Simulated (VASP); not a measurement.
# Al2O3 (P1) in VASP: single point with r2SCAN

Aim: the single point of Al2O3 with r2SCAN.

Program: VASP 6.6.1. These are calculated values, not measurements. Logs are shortened: lines on timing, memory, paths and dates and some standing lists are left out, and cuts for length are marked.

**1. The cell of the first run**

The typed cell holds 20 atoms: a = 4.759 Å, b = 4.759 Å, c = 9.319 Å, α = 71.39°, β = 71.39°, γ = 60.00°.

**2. Single point, r2SCAN**

Input file POSCAR:

```
Al2O3
1.0
   -4.7591429030      0.0000000000      0.0000000000
   -2.3795714515     -4.1215386542      0.0000000000
   -2.9742263572     -1.7171703880      8.6632716240
Al O
8 12
Direct
    0.0445264546      0.0445264546      0.3543248549
    0.5028764546      0.5028764546      0.8543248549
    0.1719119754      0.1719119754      0.0485751451
    0.6302619754      0.6302619754      0.5485751451
    0.4010869754      0.4010869754      0.2985751451
    0.8594369754      0.8594369754      0.7985751451
    0.2737014546      0.2737014546      0.6043248549
    0.8153514546      0.8153514546      0.1043248549
    0.2601837166      0.5665692150      0.7014500000
    0.8018337166      0.1082192150      0.2014500000
    0.8729547134      0.2601837166      0.7014500000
    0.4146047134      0.8018337166      0.2014500000
    0.5665692150      0.8729547134      0.7014500000
    0.1082192150      0.4146047134      0.2014500000
    0.1021297134      0.7957442150      0.9514500000
    0.6437797134      0.3373942150      0.4514500000
    0.4893587166      0.1021297134      0.9514500000
    0.0310087166      0.6437797134      0.4514500000
    0.7957442150      0.4893587166      0.9514500000
    0.3373942150      0.0310087166      0.4514500000
```

Input file INCAR.step1:

```
  ALGO = Normal
  EDIFF = 1E-5
  ENCUT = 660
  GGA = PE
  GGA_COMPAT = False
  ISMEAR = 0
  LASPH = True
  LCHARG = False
  LREAL = False
  LWAVE = True
  NBANDS = 64
  NELM = 120
  PREC = Accurate
  SIGMA = 0.05
```

Input file INCAR.step2:

```
  ALGO = Normal
  EDIFF = 1E-6
  ENCUT = 660
  GGA_COMPAT = False
  ISIF = 2
  ISMEAR = 0
  ISTART = 1
  LASPH = True
  LCHARG = False
  LMIXTAU = True
  LREAL = False
  LWAVE = False
  METAGGA = R2SCAN
  NBANDS = 64
  NELM = 120
  PREC = Accurate
  SIGMA = 0.05
```

Input file KPOINTS:

```
k-points
0
Gamma
  6 6 3
```

Potentials or basis: VASP PAW PBE potentials, release 64 (Al, O).

Launch:

```sh
cat potpaw_PBE.64/Al/POTCAR potpaw_PBE.64/O/POTCAR > POTCAR
cp INCAR.step1 INCAR
mpirun -np 1 vasp_std > vasp.out
cp INCAR.step2 INCAR
mpirun -np 1 vasp_std > vasp.out
```

OUTCAR:

```text
EDIFF = 1E-6
   ENCUT = 660
   ISIF = 2
   ISMEAR = 0
   ISTART = 1
   LASPH = True
   LREAL = False
   METAGGA = R2SCAN
   NELM = 120
   PREC = Accurate

 ion  position               nearest neighbor table
   1  0.045  0.045  0.354-  18 1.86  16 1.86  20 1.86  10 1.97  12 1.97  14 1.97   3 2.65   5 2.79
                             5 2.79   5 2.79   4 3.22   4 3.22   4 3.22
   2  0.503  0.503  0.854-  17 1.86  15 1.86  19 1.86   9 1.97  11 1.97  13 1.97   4 2.65   3 2.66
                             6 2.79   6 2.79   6 2.79   8 3.29   8 3.29
   3  0.172  0.172  0.049-  17 1.42  19 1.94  14 1.97  12 1.97  10 1.97  15 2.44   1 2.65   2 2.66
                             8 2.79   8 2.79   8 2.79   6 3.29   6 3.29
   4  0.630  0.630  0.549-  18 1.86  20 1.86  16 1.86  13 1.97  11 1.97   9 1.97   2 2.65   7 2.79
                             7 2.79   7 2.79   1 3.22   1 3.22   1 3.22
   5  0.401  0.401  0.299-  12 1.86  10 1.86  14 1.86  16 1.97  18 1.97  20 1.97   7 2.65   1 2.79
                             1 2.79   1 2.79   8 3.22   8 3.22   8 3.22
   6  0.859  0.859  0.799-  11 1.86   9 1.86  13 1.86  15 1.97  17 1.97  19 1.97   8 2.74   2 2.79
                             2 2.79   2 2.79   7 3.22   7 3.22   7 3.22   3 3.29   3 3.29
   7  0.274  0.274  0.604-  11 1.86  13 1.86   9 1.86  20 1.97  18 1.97  16 1.97   5 2.65   4 2.79
                             4 2.79   4 2.79   6 3.22   6 3.22   6 3.22
   8  0.815  0.815  0.104-  15 1.62  12 1.86  14 1.86  10 1.86  17 2.09  19 2.47   6 2.74   3 2.79
                             3 2.79   3 2.79   5 3.22   5 3.22   5 3.22   2 3.29   2 3.29
   9  0.260  0.567  0.701-   6 1.86   7 1.86   2 1.97   4 1.97
  10  0.802  0.108  0.201-   5 1.86   8 1.86   1 1.97   3 1.97
  11  0.873  0.260  0.701-   6 1.86   7 1.86   4 1.97   2 1.97
  12  0.415  0.802  0.201-   5 1.86   8 1.86   3 1.97   1 1.97
  13  0.567  0.873  0.701-   7 1.86   6 1.86   4 1.97   2 1.97
  14  0.108  0.415  0.201-   8 1.86   5 1.86   3 1.97   1 1.97
  15  0.102  0.796  0.951-   8 1.62   2 1.86   6 1.97   3 2.44
  16  0.644  0.337  0.451-   1 1.86   4 1.86   5 1.97   7 1.97
  17  0.489  0.102  0.951-   3 1.42   2 1.86   6 1.97   8 2.09
  18  0.031  0.644  0.451-   1 1.86   4 1.86   7 1.97   5 1.97
  19  0.796  0.489  0.951-   2 1.86   3 1.94   6 1.97   8 2.47
  20  0.337  0.031  0.451-   4 1.86   1 1.86   7 1.97   5 1.97

  LATTYP: Found a base centered monoclinic cell.
 ALAT       =     8.2430773085
 B/A-ratio  =     0.5773502692
 C/A-ratio  =     1.1305452953
 COS(beta)  =    -0.3685242290

  Lattice vectors:

 A1 = (   4.7591429030,   0.0000000000,   0.0000000000)
 A2 = (   2.3795714515,   4.1215386542,   0.0000000000)
 A3 = (  -2.9742263572,  -1.7171703880,   8.6632716240)

Analysis of symmetry for initial positions (statically):
=====================================================================
 Subroutine PRICEL returns:
 Original cell was already a primitive cell.

 Routine SETGRP: Setting up the symmetry group for a
 base centered monoclinic supercell.

 Subroutine GETGRP returns: Found  1 space group operations
 (whereof  1 operations were pure point group operations)
 out of a pool of  4 trial point group operations.

The static configuration has the point symmetry C_1 .

Analysis of symmetry for dynamics (positions and initial velocities):
=====================================================================
 Subroutine PRICEL returns:
 Original cell was already a primitive cell.

 Routine SETGRP: Setting up the symmetry group for a
 base centered monoclinic supercell.

 Subroutine GETGRP returns: Found  1 space group operations
 (whereof  1 operations were pure point group operations)
 out of a pool of  4 trial point group operations.

The dynamic configuration has the point symmetry C_1 .

 Subroutine INISYM returns: Found  1 space group operations
 (whereof  1 operations are pure point group operations),
 and found     1 'primitive' translations

----------------------------------------------------------------------------------------

                                     Primitive cell

  volume of cell :     169.9300

  direct lattice vectors                    reciprocal lattice vectors
    -4.759142903  0.000000000  0.000000000    -0.210121869  0.121313917 -0.048091916
    -2.379571451 -4.121538654  0.000000000     0.000000000 -0.242627835 -0.048091916
    -2.974226357 -1.717170388  8.663271624     0.000000000  0.000000000  0.115429833

  length of vectors
[... 52 lines left out ...]
 Grid dimensions read from file:
 generate k-points for:    6    6    3

 Generating k-lattice:

  Cartesian coordinates                     Fractional coordinates (reciprocal lattice)
    -0.035020311  0.020218986 -0.008015319     0.166666667  0.000000000 -0.000000000
     0.000000000 -0.040437972 -0.008015319     0.000000000  0.166666667  0.000000000
     0.000000000  0.000000000  0.038476611     0.000000000  0.000000000  0.333333333

  Length of vectors
     0.041224689  0.041224689  0.038476611

  Shift w.r.t. Gamma in fractional coordinates (k-lattice)
     0.000000000  0.000000000  0.000000000

 Subroutine IBZKPT returns following result:
 ===========================================

 Found     56 irreducible k-points:

 Following reciprocal coordinates:
            Coordinates               Weight
  0.000000  0.000000  0.000000      1.000000
  0.166667  0.000000  0.000000      2.000000
  0.000000 -0.166667 -0.000000      2.000000
  0.333333 -0.000000  0.000000      2.000000
  0.000000 -0.333333 -0.000000      2.000000
  0.500000  0.000000  0.000000      1.000000
[... 16 lines left out ...]
  0.000000 -0.166667 -0.333333      2.000000
  0.333333 -0.000000  0.333333      2.000000
 [... further k-points ...]
   k-points           NKPTS =     56   k-points in BZ     NKDIM =     56   number of bands    NBANDS=     64
   number of dos      NEDOS =    301   number of ions     NIONS =     20
   total plane-waves  NPLWV = 128000
   dimension x,y,z NGX =    40 NGY =   40 NGZ =   80
   dimension x,y,z NGXF=    80 NGYF=   80 NGZF=  160
   ions per type =               8  12
   NGX,Y,Z   is equivalent  to a cutoff of  13.97, 13.97, 14.27 a.u.
   NGXF,Y,Z  is equivalent  to a cutoff of  27.95, 27.95, 28.54 a.u.
 SYSTEM =  unknown system
   PREC   = accura    normal or accurate (medium, high low for compatibility)
   ISTART =      1    job   : 0-new  1-cont  2-samecut
   ICHARG =      0    charge: 1-file 2-atom 10-const
   ISPIN  =      1    spin polarized calculation?
   LNONCOLLINEAR =      F non collinear calculations
   LSORBIT =      F    spin-orbit coupling
   LASPH  =      T    aspherical Exc in radial PAW
   ENCUT  =  660.0 eV  48.51 Ry    6.96 a.u.   9.97  9.97 19.52*2*pi/ulx,y,z
   NELM   =    120;   NELMIN=  2; NELMDL=  0     # of ELM steps
   EDIFF  = 0.1E-05   stopping-criterion for ELM
   LREAL  =      F    real-space projection
   EDIFFG = 0.1E-04   stopping-criterion for IOM
   NSW    =      0    number of steps for IOM
   IBRION =     -1    ionic relax: 0-MD 1-quasi-New 2-CG
   NFREE  =      0    steps in history (QN), initial steepest desc. (CG)
   ISIF   =      2    stress and relaxation
   ISYM   =      2    0-nonsym 1-usesym 2-fastsym
   POTIM  = 0.5000    time-step for ionic-motion
   TEBEG  =    0.0;   TEEND  =   0.0 temperature during run
   PSTRESS=    0.0 pullay stress
   NELECT =      96.0000    total number of electrons
   NUPDOWN=      -1.0000    fix difference up-down
   EMIN   =  10.00;   EMAX   =-10.00  energy-range for DOS
   EFERMI =   0.00;   METHOD = LEGACY
   ISMEAR =     0;   SIGMA  =   0.05  broadening in eV -4-tet -1-fermi 0-gaus
   EFERMI_NEDOS =   21; number of points for ismear=-14 and -15
   IALGO  =     38    algorithm
   IMIX   =      4    mixing-type and parameters
     AMIX     =   0.40;   BMIX     =  1.00
     AMIX_MAG =   1.60;   BMIX_MAG =  1.00
  volume/ion in A,a.u.               =       8.50        57.34
  Fermi-wavevector in a.u.,A,eV,Ry     =   1.353345  2.557451 24.919655  1.831543
  Thomas-Fermi vector in A             =   2.480608
   LORBIT       =      0    0 simple, 1 ext, 2 COOP (PROOUT), +10 PAW based schemes
   METAGGA = R2SCAN    functional components
   LHFCALC =     F    Hartree Fock is set to
   AEXX    =    0.0000 exact exchange contribution
   IVDW    =     0    specifies the selected vdW correction
   LEPSILON=     F    determine dielectric tensor
   LRPA    =     F    only Hartree local field effects (RPA)
 non-spin polarized calculation
 Gauss-broadening in eV      SIGMA  =   0.05
  energy-cutoff  :      660.00
  volume of cell :      169.93
 maximum number of plane-waves:      6566
   NGX = 19   NGY = 19   NGZ = 39

 number of electron      96.0000004 magnetization

 Free energy of the ion-electron system (eV)
  ---------------------------------------------------
  ext. energy  EPLUGINS =         0.00000000
  ---------------------------------------------------
  free energy    TOTEN  =      -188.00264715 eV

  energy without entropy =     -188.00264715  energy(sigma->0) =     -188.00264715

 E-fermi :   6.5672     XC(G=0): -12.2084

 val. band max:        6.2836877116   @ k =   0.0000   0.0000   0.0000
 cond. band min:      12.5634415168   @ k =   0.0000   0.0000   0.0000
 fundamental gap:      6.2797538052
 Fermi energy:         6.5671730939

 k-point     1 :       0.0000    0.0000    0.0000
  band No.  band energies     occupation
      1     -14.7261      2.00000
      2     -13.8620      2.00000
      3     -13.5135      2.00000
      4     -12.7206      2.00000
      5     -12.2016      2.00000
      6     -11.9721      2.00000
[... 1501 lines left out ...]
     59      17.8507      0.00000
     60      18.0730      0.00000

 [... further k-points ...]

 [bands above 60 left out]

------------------------ aborting loop because EDIFF is reached ----------------------------------------

  FORCE on cell =-STRESS in cart. coord.  units (eV):
  Direction    XX          YY          ZZ          XY          YZ          ZX
  --------------------------------------------------------------------------------------
  -------------------------------------------------------------------------------------
  Total       10.6711335      3.7882724     16.1378668     -3.9733951     -1.2680469     18.6344418
  in kB      100.6123013     35.7175557    152.1551498    -37.4629766    -11.9557229    175.6939945
  external PRESSURE =      96.1616689 kB  Pullay stress =       0.0000000 kB

 VOLUME and BASIS-vectors are now :
 -----------------------------------------------------------------------------
  energy-cutoff  :      660.00
  volume of cell :      169.93
      direct lattice vectors                 reciprocal lattice vectors
    -4.759142903  0.000000000  0.000000000    -0.210121869  0.121313917 -0.048091916
    -2.379571451 -4.121538654  0.000000000     0.000000000 -0.242627835 -0.048091916
    -2.974226357 -1.717170388  8.663271624     0.000000000  0.000000000  0.115429833

 POSITION                                       TOTAL-FORCE (eV/Angst)
 -----------------------------------------------------------------------------------
     -1.37170     -0.79195      3.06961        -0.038306      0.104005      0.153661
     -6.13085     -3.53965      7.40125        -1.762302     -0.929122     -0.780363
     -1.37170     -0.79195      0.42082        14.446804     -5.034049     10.394407
     -6.13085     -3.53965      4.75246        -0.039760     -0.002327      0.133304
     -3.75128     -2.16580      2.58664        -0.122702     -0.126062      0.077626
     -8.51042     -4.91349      6.91827         0.273590      0.686766      0.409059
[... 12 lines left out ...]
     -7.78135     -3.65071      8.24267        -1.049595      0.070601     -0.800818
     -3.02221     -0.90302      3.91103        -0.002464     -0.035951     -0.083792
 -----------------------------------------------------------------------------------
    total drift:                               -0.000575      0.000538     -0.001102

  FREE ENERGIE OF THE ION-ELECTRON SYSTEM (eV)
  ---------------------------------------------------
  free  energy   TOTEN  =      -188.0026471462 eV

  energy  without entropy=     -188.0026471462  energy(sigma->0) =     -188.00264715
```

Run time: 1.5 h. Hardware: 1 thread of Intel Xeon 8259CL, shared host; peak memory 0.75 GiB.

What came out:

- Free energy: -188.0026 eV
- Pressure: 9.6 GPa
- Largest force: 18.496 eV/Å
- Band gap on the k mesh: 6.28 eV

Forces on the atoms (eV/Å):
```
Al   -0.038   0.104   0.154
Al   -1.762  -0.929  -0.780
Al   14.447  -5.034  10.394
Al   -0.040  -0.002   0.133
Al   -0.123  -0.126   0.078
Al    0.274   0.687   0.409
Al    0.058   0.021   0.127
Al    2.950  -0.685   4.304
O    -0.186   0.058  -0.038
O     0.241   0.870   0.114
O     0.186   0.097  -0.085
O     0.373   0.368   0.833
O     0.057  -0.187  -0.104
O     0.359   0.530   0.016
O    -2.709   0.814  -3.947
O     0.012   0.042  -0.100
O   -13.055   3.296 -10.588
O     0.009   0.042  -0.034
O    -1.050   0.071  -0.801
O    -0.002  -0.036  -0.084
```

Caveat: the cell stands under pressure; the PAW data sets were made with another functional, which shifts forces and pressure a little; an odd mesh through Γ misses points on the zone boundary, where band edges can lie.
